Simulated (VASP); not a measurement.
**YPb3: single point with revPBE**

YPb3:

```
Pb Y
1.0
     4.90280   -0.02938   -4.81096
    -0.03052    4.83444   -0.00114
     4.98802   -0.03166    4.89618
Pb Y
6 2
Direct
  0.25511 0.44711 0.69336
  0.76560 0.50975 0.19483
  0.98325 0.00553 0.47556
  0.54159 0.93754 0.04016
  0.20517 0.53016 0.23483
  0.72868 0.56361 0.72386
  0.99501 0.06889 0.03895
  0.50309 0.02041 0.48639
```

```yaml
Program: VASP 6.6.1
Task: single point
Functional: revPBE
Potentials_or_basis: VASP PAW PBE potentials, release 64 (Pb_d, Y_sv)
Cutoff: 500 eV
k_mesh: 3 × 4 × 3, shifted
Occupations: methfessel-paxton, width 0.0207 eV
Spin: no spin polarisation
```

- Pressure: 6.9 GPa
- Largest force: 2.737 eV/Å
- Band gap on the k mesh: zero (bands 53 and 54 overlap by 0.24 eV)

Forces on the atoms (eV/Å):
```
Pb   0.280  0.836  1.084
Pb   0.248 -0.190  1.796
Pb   0.924 -0.064  0.754
Pb  -2.259  1.505  0.293
Pb   1.453  0.331 -1.048
Pb   0.417 -0.773 -0.440
Y   -0.851 -1.237 -2.289
Y   -0.211 -0.409 -0.150
```

Stress tensor (GPa, compression positive):
```
 6.43 -0.28 -0.08
-0.28  8.21  1.46
-0.08  1.46  6.09
```

Levels at points of the mesh, in eV from the Fermi level:
| k point | band 50 | band 51 | band 52 | band 53 | band 54 | band 55 | band 56 | band 57 |
| --- | --- | --- | --- | --- | --- | --- | --- | --- |
| (0.00, 0.12, 0.17) | -1.66 | -1.26 | -0.39 | -0.11 | 0.35 | 0.67 | 0.99 | 1.43 |

It took 5.4 min on 1 thread of Intel(R) Xeon(R) Processor (Emerald Rapids) (shared host), peak memory 0.41 GiB.

Caveat: the cell stands under pressure; the PAW data sets were made with another functional, which shifts forces and pressure a little; spin-orbit coupling is left out, which moves the levels of the heavy elements.
